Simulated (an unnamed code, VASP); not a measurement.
**Na4CoSi in VASP and in the unnamed code**

```
CELL_PARAMETERS angstrom
0.00000 4.05770 4.05770
4.05770 0.00000 4.05770
4.05770 4.05770 0.00000
ATOMIC_POSITIONS crystal
Na 0.37577 0.87269 0.37577
Na 0.37577 0.37577 0.87269
Na 0.37577 0.37577 0.37577
Na 0.87269 0.37577 0.37577
Co 0.00000 0.00000 0.00000
Si 0.75000 0.75000 0.75000
```

Alike in both runs: functional PBE; k mesh 4 × 4 × 4; occupations gaussian, width 0.1 eV; collinear spin.

The unnamed code relaxed the structure, and its values are those at the end. VASP's run is a single point on that final structure, the one shown.

|  | VASP | unnamed code |
| --- | --- | --- |
| version | VASP 6.6.1 | unnamed code |
| potentials or method | VASP PAW PBE potentials, release 64 (Na_pv, Co, Si) | scalar-relativistic, plane waves, PAW |
| plane-wave cutoff (eV) | 520 | 420 |
| valence electrons in the cell | 41 | 57 |

VASP gave:

```
gap on the k mesh at the Fermi level (eV)                     : none
pressure (GPa)                                                : 0.1
rms of the force components (eV/Å)                            : 0.029
net moment per atom (μB)                                      : 0.37
size of the moment on the site where the two differ most (μB) : 2.01
```

Task: What did the unnamed code give for the same quantities?

Result: gap on the k mesh at the Fermi level (eV): none; pressure (GPa): 0.2; rms of the force components (eV/Å): 0.029; net moment per atom (μB): 0.38; size of the moment on the site where the two differ most (μB): 2.10.

Site moments also hang on the region over which each program counts them. A gap of «none» marks a metal or a gap that the smearing closes. VASP's potentials hold 41 valence electrons a cell and the unnamed code's 57, so a difference there can come from the potentials and not from the codes.

Run times:

|  | VASP | unnamed code |
| --- | --- | --- |
| wall time | not given | 17 s |
| run on | 1 core | 1 thread |
| processor | AMD EPYC 9R45 (Zen 5) | AMD EPYC 9R45 (Zen 5) |
| launch command | `mpirun -np 1 vasp_std > vasp.out` | `dft run input.yaml --threads 1 --pin off --max-ram 2560MiB --backend cpu --events-out ev --progress --plain --runs-dir out` |

Each time is that of a single run on a host shared with other jobs, which can slow it. The unnamed code's time covers its whole relaxation, of 7 steps. The unnamed code was a development build. These times show the scale of the cost.
